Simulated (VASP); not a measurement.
# CdF2 (Fm-3m) in VASP: single point with LDA

Aim: the single point of CdF2 with LDA.

Everything below comes from runs of VASP 6.6.1. Logs are shortened: lines on timing, memory, paths and dates and some standing lists are left out, and cuts for length are marked.

## (1) The cell of the first run

It takes space group Fm-3m (No. 225, cubic). The conventional cell has a = 5.298 Å, b = 5.298 Å, c = 5.298 Å, α = 90.00°, β = 90.00°, γ = 90.00°. Within 3.0 Å of Cd (site symmetry m-3m) lie 8 F at 2.29 Å. F (site symmetry -43m) has 4 Cd at 2.29 Å and 6 F at 2.65 Å within 3.0 Å.

## (2) Single point, LDA

INCAR

```
PREC = Accurate ; ENCUT = 600
EDIFF = 1E-6 ; ISMEAR = 0
SIGMA = 0.01 ; LREAL = F
LASPH = T ; NELM = 120
ALGO = Normal ; ISIF = 2
LWAVE = F ; LCHARG = T
LELF = T ; LVHAR = T
NBANDS = 20 ; GGA_COMPAT = F
```

KPOINTS

```
Automatic mesh
0
Gamma
  7 7 7
```

POSCAR

```
CdF2
1.0
    3.7463067103      0.0000000000      0.0000000000
    1.8731533552      3.2443967815      0.0000000000
    1.8731533552      1.0814655938      3.0588466201
Cd F
1 2
Direct
    0.0000000000      0.0000000000      0.0000000000
    0.2500000000      0.2500000000      0.2500000000
    0.7500000000      0.7500000000      0.7500000000
```

Potentials or basis: VASP PAW LDA potentials, release 64 (Cd, F).

Started as:

```bash
$ cat potpaw_LDA.64/Cd/POTCAR potpaw_LDA.64/F/POTCAR > POTCAR
$ mpirun -np 1 vasp_std > vasp.out
```

OUTCAR:

```text
PREC = Accurate
   ENCUT = 600
   EDIFF = 1E-6
   ISMEAR = 0
   LREAL = F
   LASPH = T
   NELM = 120
   ISIF = 2

 ion  position               nearest neighbor table
   1  0.000  0.000  0.000-   3 2.29   2 2.29   2 2.29   3 2.29   2 2.29   3 2.29   3 2.29   2 2.29

   2  0.250  0.250  0.250-   1 2.29   1 2.29   1 2.29   1 2.29
   3  0.750  0.750  0.750-   1 2.29   1 2.29   1 2.29   1 2.29

  LATTYP: Found a face centered cubic cell.
 ALAT       =     5.2980777586

  Lattice vectors:

 A1 = (   3.7463067103,   0.0000000000,   0.0000000000)
 A2 = (   1.8731533552,   3.2443967815,   0.0000000000)
 A3 = (   1.8731533552,   1.0814655938,   3.0588466201)

Analysis of symmetry for initial positions (statically):
=====================================================================
 Subroutine PRICEL returns:
 Original cell was already a primitive cell.

 Routine SETGRP: Setting up the symmetry group for a
 face centered cubic supercell.

 Subroutine GETGRP returns: Found 48 space group operations
 (whereof 48 operations were pure point group operations)
 out of a pool of 48 trial point group operations.

The static configuration has the point symmetry O_h .

Analysis of symmetry for dynamics (positions and initial velocities):
=====================================================================
 Subroutine PRICEL returns:
 Original cell was already a primitive cell.

 Routine SETGRP: Setting up the symmetry group for a
 face centered cubic supercell.

 Subroutine GETGRP returns: Found 48 space group operations
 (whereof 48 operations were pure point group operations)
 out of a pool of 48 trial point group operations.

The dynamic configuration has the point symmetry O_h .

 Subroutine INISYM returns: Found 48 space group operations
 (whereof 48 operations are pure point group operations),
 and found     1 'primitive' translations

----------------------------------------------------------------------------------------

                                     Primitive cell

  volume of cell :      37.1788

  direct lattice vectors                    reciprocal lattice vectors
     3.746306710  0.000000000  0.000000000     0.266929560 -0.154111853 -0.108973536
     1.873153355  3.244396781  0.000000000     0.000000000  0.308223706 -0.108973536
     1.873153355  1.081465594  3.058846620     0.000000000  0.000000000  0.326920609

  length of vectors
     3.746306710  3.746306710  3.746306710     0.326920609  0.326920609  0.326920609

  position of ions in fractional coordinates (direct lattice)
     0.000000000  0.000000000  0.000000000
     0.250000000  0.250000000  0.250000000
     0.750000000  0.750000000  0.750000000

  ion indices of the primitive-cell ions
   primitive index   ion index
                 1           1
                 2           2
                 3           3

----------------------------------------------------------------------------------------

 KPOINTS: Automatic mesh

Automatic generation of k-mesh.
 Grid dimensions read from file:
 generate k-points for:    7    7    7

 Generating k-lattice:

  Cartesian coordinates                     Fractional coordinates (reciprocal lattice)
     0.038132794 -0.022015979 -0.015567648     0.142857143  0.000000000  0.000000000
     0.000000000  0.044031958 -0.015567648     0.000000000  0.142857143 -0.000000000
     0.000000000  0.000000000  0.046702944     0.000000000  0.000000000  0.142857143

  Length of vectors
     0.046702944  0.046702944  0.046702944

  Shift w.r.t. Gamma in fractional coordinates (k-lattice)
     0.000000000  0.000000000  0.000000000

 Subroutine IBZKPT returns following result:
 ===========================================

 Found     20 irreducible k-points:

 Following reciprocal coordinates:
            Coordinates               Weight
  0.000000  0.000000  0.000000      1.000000
  0.142857 -0.000000  0.000000      8.000000
  0.285714 -0.000000  0.000000      8.000000
  0.428571 -0.000000  0.000000      8.000000
  0.142857  0.142857  0.000000      6.000000
  0.285714  0.142857  0.000000     24.000000
[... 12 lines left out ...]
 -0.428571  0.428571  0.142857     24.000000
 -0.285714  0.428571  0.142857     24.000000
   k-points           NKPTS =     20   k-points in BZ     NKDIM =     20   number of bands    NBANDS=     20
   number of dos      NEDOS =    301   number of ions     NIONS =      3
   total plane-waves  NPLWV =  27000
   dimension x,y,z NGX =    30 NGY =   30 NGZ =   30
   dimension x,y,z NGXF=    60 NGYF=   60 NGZF=   60
   ions per type =               1   2
   NGX,Y,Z   is equivalent  to a cutoff of  13.31, 13.31, 13.31 a.u.
   NGXF,Y,Z  is equivalent  to a cutoff of  26.63, 26.63, 26.63 a.u.
 SYSTEM =  unknown system
   PREC   = accura    normal or accurate (medium, high low for compatibility)
   ISTART =      0    job   : 0-new  1-cont  2-samecut
   ICHARG =      2    charge: 1-file 2-atom 10-const
   ISPIN  =      1    spin polarized calculation?
   LNONCOLLINEAR =      F non collinear calculations
   LSORBIT =      F    spin-orbit coupling
   LASPH  =      T    aspherical Exc in radial PAW
   ENCUT  =  600.0 eV  44.10 Ry    6.64 a.u.   7.48  7.48  7.48*2*pi/ulx,y,z
   NELM   =    120;   NELMIN=  2; NELMDL= -5     # of ELM steps
   EDIFF  = 0.1E-05   stopping-criterion for ELM
   LREAL  =      F    real-space projection
   EDIFFG = 0.1E-04   stopping-criterion for IOM
   NSW    =      0    number of steps for IOM
   IBRION =     -1    ionic relax: 0-MD 1-quasi-New 2-CG
   NFREE  =      0    steps in history (QN), initial steepest desc. (CG)
   ISIF   =      2    stress and relaxation
   ISYM   =      2    0-nonsym 1-usesym 2-fastsym
   POTIM  = 0.5000    time-step for ionic-motion
   TEBEG  =    0.0;   TEEND  =   0.0 temperature during run
   PSTRESS=    0.0 pullay stress
   NELECT =      26.0000    total number of electrons
   NUPDOWN=      -1.0000    fix difference up-down
   EMIN   =  10.00;   EMAX   =-10.00  energy-range for DOS
   EFERMI =   0.00;   METHOD = LEGACY
   ISMEAR =     0;   SIGMA  =   0.01  broadening in eV -4-tet -1-fermi 0-gaus
   EFERMI_NEDOS =   21; number of points for ismear=-14 and -15
   IALGO  =     38    algorithm
   IMIX   =      4    mixing-type and parameters
     AMIX     =   0.40;   BMIX     =  1.00
     AMIX_MAG =   1.60;   BMIX_MAG =  1.00
  volume/ion in A,a.u.               =      12.39        83.63
  Fermi-wavevector in a.u.,A,eV,Ry     =   1.453118  2.745995 28.729417  2.111553
  Thomas-Fermi vector in A             =   2.570422
   LORBIT       =      0    0 simple, 1 ext, 2 COOP (PROOUT), +10 PAW based schemes
   GGA     = CA    functional components
   LHFCALC =     F    Hartree Fock is set to
   AEXX    =    0.0000 exact exchange contribution
   IVDW    =     0    specifies the selected vdW correction
   LEPSILON=     F    determine dielectric tensor
   LRPA    =     F    only Hartree local field effects (RPA)
 non-spin polarized calculation
 Gauss-broadening in eV      SIGMA  =   0.01
  energy-cutoff  :      600.00
  volume of cell :       37.18
 maximum number of plane-waves:      1267
 NGX is ok and might be reduce to    30

 number of electron      26.0000013 magnetization

 Free energy of the ion-electron system (eV)
  ---------------------------------------------------
  ext. energy  EPLUGINS =         0.00000000
  ---------------------------------------------------
  free energy    TOTEN  =       -12.73831472 eV

  energy without entropy =      -12.73831472  energy(sigma->0) =      -12.73831472

 E-fermi :  -1.2475     XC(G=0): -11.4022

 val. band max:       -1.3144308237   @ k =  -0.2857   0.4286   0.1429
 cond. band min:       1.7207784589   @ k =   0.0000   0.0000   0.0000
 fundamental gap:      3.0352092825
 Fermi energy:        -1.2475163078

 k-point     1 :       0.0000    0.0000    0.0000
  band No.  band energies     occupation
      1     -22.0090      2.00000
      2     -20.6688      2.00000
      3      -7.0927      2.00000
      4      -7.0927      2.00000
      5      -7.0927      2.00000
      6      -5.5739      2.00000
[... 12 lines left out ...]
     19      18.6394      0.00000
     20      18.6394      0.00000

 k-point     2 :       0.1429   -0.0000    0.0000
  band No.  band energies     occupation
      1     -21.9311      2.00000
      2     -20.7401      2.00000
      3      -7.0043      2.00000
      4      -7.0043      2.00000
      5      -6.8418      2.00000
      6      -5.6058      2.00000
[... 12 lines left out ...]
     19      18.1489      0.00000
     20      18.1489      0.00000

 k-point     3 :       0.2857   -0.0000    0.0000
  band No.  band energies     occupation
      1     -21.7257      2.00000
      2     -20.9254      2.00000
      3      -6.8154      2.00000
      4      -6.8154      2.00000
      5      -6.1828      2.00000
      6      -5.6176      2.00000
[... 12 lines left out ...]
     19      17.4051      0.00000
     20      18.3374      0.00000

 k-point     4 :       0.4286   -0.0000    0.0000
  band No.  band energies     occupation
      1     -21.4614      2.00000
      2     -21.1687      2.00000
      3      -6.6955      2.00000
      4      -6.6955      2.00000
      5      -5.5187      2.00000
      6      -5.5187      2.00000
[... 12 lines left out ...]
     19      16.9535      0.00000
     20      17.6518      0.00000

 k-point     5 :       0.1429    0.1429    0.0000
  band No.  band energies     occupation
      1     -21.9074      2.00000
      2     -20.7598      2.00000
      3      -6.9654      2.00000
      4      -6.9654      2.00000
      5      -6.7666      2.00000
      6      -5.7260      2.00000
[... 12 lines left out ...]
     19      18.7660      0.00000
     20      18.8176      0.00000

 k-point     6 :       0.2857    0.1429    0.0000
  band No.  band energies     occupation
      1     -21.7518      2.00000
      2     -20.8954      2.00000
      3      -6.7871      2.00000
      4      -6.7835      2.00000
      5      -6.2691      2.00000
      6      -5.8777      2.00000
[... 12 lines left out ...]
     19      18.5349      0.00000
     20      20.1309      0.00000

 k-point     7 :       0.4286    0.1429    0.0000
  band No.  band energies     occupation
      1     -21.5207      2.00000
      2     -21.1007      2.00000
      3      -6.6457      2.00000
      4      -6.6198      2.00000
      5      -5.8145      2.00000
      6      -5.5983      2.00000
[... 12 lines left out ...]
     19      17.9039      0.00000
     20      19.9162      0.00000
[... 185 lines left out ...]
 k-point    16 :      -0.4286    0.4286   -0.0000
  band No.  band energies     occupation
      1     -21.4050      2.00000
      2     -21.1586      2.00000
      3      -6.8703      2.00000
      4      -5.9675      2.00000
      5      -5.8414      2.00000
      6      -5.5593      2.00000
[... 12 lines left out ...]
     19      19.0020      0.00000
     20      20.1561      0.00000

 k-point    17 :       0.4286    0.2857    0.1429
  band No.  band energies     occupation
      1     -21.5932      2.00000
      2     -21.0269      2.00000
      3      -6.6539      2.00000
      4      -6.5320      2.00000
      5      -6.0490      2.00000
      6      -5.8107      2.00000
[... 12 lines left out ...]
     19      18.1478      0.00000
     20      20.5797      0.00000

 k-point    18 :      -0.4286    0.2857    0.1429
  band No.  band energies     occupation
      1     -21.3961      2.00000
      2     -21.1986      2.00000
      3      -6.5807      2.00000
      4      -6.3605      2.00000
      5      -5.9114      2.00000
      6      -5.5753      2.00000
[... 12 lines left out ...]
     19      17.6136      0.00000
     20      20.6647      0.00000

 k-point    19 :      -0.4286    0.4286    0.1429
  band No.  band energies     occupation
      1     -21.4066      2.00000
      2     -21.1663      2.00000
      3      -6.6928      2.00000
      4      -6.0563      2.00000
      5      -6.0540      2.00000
      6      -5.5964      2.00000
[... 12 lines left out ...]
     19      19.1552      0.00000
     20      19.5060      0.00000

 k-point    20 :      -0.2857    0.4286    0.1429
  band No.  band energies     occupation
      1     -21.3008      2.00000
      2     -21.2712      2.00000
      3      -6.5570      2.00000
      4      -6.0389      2.00000
      5      -5.9881      2.00000
      6      -5.6880      2.00000
[... 12 lines left out ...]
     19      18.1195      0.00000
     20      20.1716      0.00000

------------------------ aborting loop because EDIFF is reached ----------------------------------------

  FORCE on cell =-STRESS in cart. coord.  units (eV):
  Direction    XX          YY          ZZ          XY          YZ          ZX
  --------------------------------------------------------------------------------------
  -------------------------------------------------------------------------------------
  Total        0.2349051      0.2349051      0.2349051      0.0000000     -0.0000000      0.0000000
  in kB       10.1229721     10.1229721     10.1229721      0.0000000     -0.0000000      0.0000000
  external PRESSURE =      10.1229721 kB  Pullay stress =       0.0000000 kB

 VOLUME and BASIS-vectors are now :
 -----------------------------------------------------------------------------
  energy-cutoff  :      600.00
  volume of cell :       37.18
      direct lattice vectors                 reciprocal lattice vectors
     3.746306710  0.000000000  0.000000000     0.266929560 -0.154111853 -0.108973536
     1.873153355  3.244396781  0.000000000     0.000000000  0.308223706 -0.108973536
     1.873153355  1.081465594  3.058846620     0.000000000  0.000000000  0.326920609

 POSITION                                       TOTAL-FORCE (eV/Angst)
 -----------------------------------------------------------------------------------
      0.00000      0.00000      0.00000        -0.000000      0.000000      0.000000
      1.87315      1.08147      0.76471         0.000000     -0.000000     -0.000000
      5.61946      3.24440      2.29413        -0.000000      0.000000      0.000000
 -----------------------------------------------------------------------------------
    total drift:                               -0.000000      0.000000     -0.000000

  FREE ENERGIE OF THE ION-ELECTRON SYSTEM (eV)
  ---------------------------------------------------
  free  energy   TOTEN  =       -12.7383147206 eV

  energy  without entropy=      -12.7383147206  energy(sigma->0) =      -12.73831472
```

It took 12 s on 1 thread of Intel Xeon 8481C, shared host; peak memory 0.16 GiB.

Results:

| Property | Result |
| --- | --- |
| Free energy | -12.7383 eV |
| Pressure | 1.0 GPa |
| Band gap on the k mesh | 3.04 eV (least direct gap 3.39 eV) |

Caveat: an odd mesh through Γ misses points on the zone boundary, where band edges can lie.
